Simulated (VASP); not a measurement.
Si, 8 atoms in the cell. The structure is monoclinic, space group Cm (No. 8). The conventional cell has a = 6.585 Å, b = 3.802 Å, c = 12.589 Å, α = 90.00°, β = 92.50°, γ = 90.00°. Si (site symmetry m) has 4 Si at 2.33 to 2.41 Å within 3.1 Å. Within 3.1 Å of Si (site symmetry m) lie 4 Si at 2.33 to 2.35 Å. Si (site symmetry m) has 4 Si at 2.33 to 2.35 Å within 3.1 Å. Within 3.1 Å of Si (site symmetry m) lie 4 Si at 2.33 to 2.35 Å. Si (site symmetry m) has 4 Si at 2.33 to 2.41 Å within 3.1 Å. Within 3.1 Å of Si (site symmetry m) lie 4 Si at 2.33 to 2.35 Å. Within 3.1 Å of Si (site symmetry m) lie 4 Si at 2.33 to 2.35 Å. Si (site symmetry m) has 4 Si at 2.33 to 2.35 Å within 3.1 Å.  This cell differs from its parent crystal: the part above a cut slid along it.

* Program: VASP 6.6.1
* Task: single point
* Functional: LDA
* Potentials or basis: VASP PAW LDA potentials, release 64 (Si)
* Cutoff: 520 eV
* k mesh: 10 × 10 × 3
* Occupations: gaussian, width 0.03 eV
* Spin: no spin polarisation
* Dipole correction: no
* Further INCAR settings: ALGO = Normal; EDIFF = 1e-06; NBANDS = 26

Potentials or basis: VASP PAW LDA potentials, release 64 (Si).

Command:

```bash
$ cat potpaw_LDA.64/Si/POTCAR > POTCAR
$ mpirun -np 1 vasp_std > vasp.out
```

Hardware: 1 thread of Intel(R) Xeon(R) 6975P-C (Granite Rapids), on a shared host.

Q: Estimate the wall time of this run.

A: Run time: 110 s on 1 thread of Intel(R) Xeon(R) 6975P-C (Granite Rapids), with other jobs on the host, peak memory 0.36 GiB. Counts: scf iterations 13, k points 86.
